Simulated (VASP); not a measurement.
A run of VASP 6.6.1 is set up as follows.

File INCAR:

```
SYSTEM = PtS2
ALGO = Normal ; DIPOL = 0.5 0.5 0.390
EDIFF = 1E-6 ; ENCUT = 520
GGA = RE ; IDIPOL = 3
ISIF = 2 ; ISMEAR = 0
IVDW = 12 ; LASPH = .True.
LCHARG = .False. ; LDIPOL = .True.
LREAL = .False. ; LWAVE = .False.
NBANDS = 31 ; NELM = 60
PREC = Accurate ; SIGMA = 0.05
```

Contents of KPOINTS:

```
k-points
0
Gamma
  9 9 1
  0 0 0
```

Contents of POSCAR:

```
PtS2
1.0
    3.5415278079      0.0000000000      0.0000000000
   -1.7707639039      3.0670530498      0.0000000000
    0.0000000000      0.0000000000     22.4670615492
S Pt
4 2
Direct
    0.6666666667      0.3333333333      0.2002932155
    0.3333333333      0.6666666667      0.3108341854
    0.3333333333      1.0000000000      0.4683981816
    0.6666666667      0.6666666667      0.5789391515
    0.0000000000      0.0000000000      0.2555637004
    1.0000000000      1.3333333333      0.5236686665
```

Potentials or basis: VASP PAW PBE potentials, release 64 (S, Pt).

Run with:

```console
$ cat potpaw_PBE.64/S/POTCAR potpaw_PBE.64/Pt/POTCAR > POTCAR
$ mpirun -np 1 vasp_std > vasp.out
```

(1) Estimate the band gap on the k mesh.

(2) Estimate the largest force.

Results:

(1) 1.52 eV (least direct gap 1.61 eV).

(2) 0.104 eV/Å.

Caveat: the PAW data sets were made with another functional, which shifts forces and pressure a little; spin-orbit coupling is left out, which moves the levels of the heavy elements.

Run time: a run of the revPBE+D3(BJ) single point behind this (6 atoms in its input) needed 5.1 min (wall time) on one MPI rank of Intel Xeon Platinum 8259CL (Skylake/Cascade Lake). The host was shared with other jobs, which can slow a run.
